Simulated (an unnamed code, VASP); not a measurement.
**AlCu3: VASP beside the unnamed code**

The input INCAR:

```
ALGO = Normal ; EDIFF = 1E-6
ENCUT = 520 ; GGA = PS
ISIF = 2 ; ISMEAR = -1
LASPH = T ; LCHARG = F
LREAL = F ; LWAVE = F
NBANDS = 26 ; NELM = 80
PREC = Accurate ; SIGMA = 0.05
```

Contents of KPOINTS:

```
k-points
0
Gamma
  7 7 7
```

POSCAR

```
AlCu3
1.0
    3.6614659592      0.0000000000      0.0000000000
    0.0000000000      3.6614659592      0.0000000000
    0.0000000000      0.0000000000      3.6614659592
Cu Al
3 1
Direct
    0.0000000000      0.5000000000      0.5000000000
    0.5000000000      0.0000000000      0.5000000000
    0.5000000000      0.5000000000      0.0000000000
    0.0000000000      0.0000000000      0.0000000000
```

Contents of input.yaml:

```yaml
crystal:
  lattice:
    - [3.6614659592, 0.0, 0.0]
    - [0.0, 3.6614659592, 0.0]
    - [0.0, 0.0, 3.6614659592]
  atoms:
    - { symbol: Cu, position: [0.0, 0.5, 0.5] }
    - { symbol: Cu, position: [0.5, 0.0, 0.5] }
    - { symbol: Cu, position: [0.5, 0.5, 0.0] }
    - { symbol: Al, position: [0.0, 0.0, 0.0] }
kpoints:
  mp_grid: { grid: [7, 7, 7] }
scf:
  occupations: { method: fermi_dirac, width: 0.05 }
hamiltonian:
  xc: pbesol
  pseudopotentials: { kind: all_electron, lapw: { basis_error: 0.001 } }
output:
  forces: true
  stress: true
  eigenvalues: true
```

Change from the starting cell: volume scaled by 1.02.

Alike in both runs: task single point; functional PBEsol; k mesh 7 × 7 × 7; occupations fermi-dirac, width 0.05 eV; no spin polarisation.

```csv
,VASP,unnamed code
version,VASP 6.6.1,unnamed code
potentials or method,"VASP PAW PBE potentials, release 64 (Cu, Al), cutoff 520 eV","all-electron LAPW, scalar-relativistic"
```

VASP gave:

```
gap on the k mesh at the Fermi level (eV) : none
pressure (GPa)                            : -3.0
```

Q: What did the unnamed code give for the same quantities?

A: gap on the k mesh at the Fermi level (eV): none; pressure (GPa): -3.6.

VASP's potentials were made for PBE, not for PBEsol. A gap of «none» marks a metal or a gap that the smearing closes. The unnamed code ran all-electron here, and VASP with PAW potentials.

Cost of the runs:

|  | VASP | unnamed code |
| --- | --- | --- |
| wall time | not given | 8 s |
| run on | 1 core | 2 threads |
| processor | Intel Xeon 8259CL | Arm Neoverse V2 |
| launch command | `mpirun -np 1 vasp_std > vasp.out` | `dft run input.yaml --threads 2 --pin off --max-ram 8192MiB --backend cpu --events-out ev --progress --plain --runs-dir out` |

Each run was timed once on a host shared with other jobs, which can slow it. A run may also have computed things that aren't shown. The unnamed code was a development build. These times show the scale of the cost.
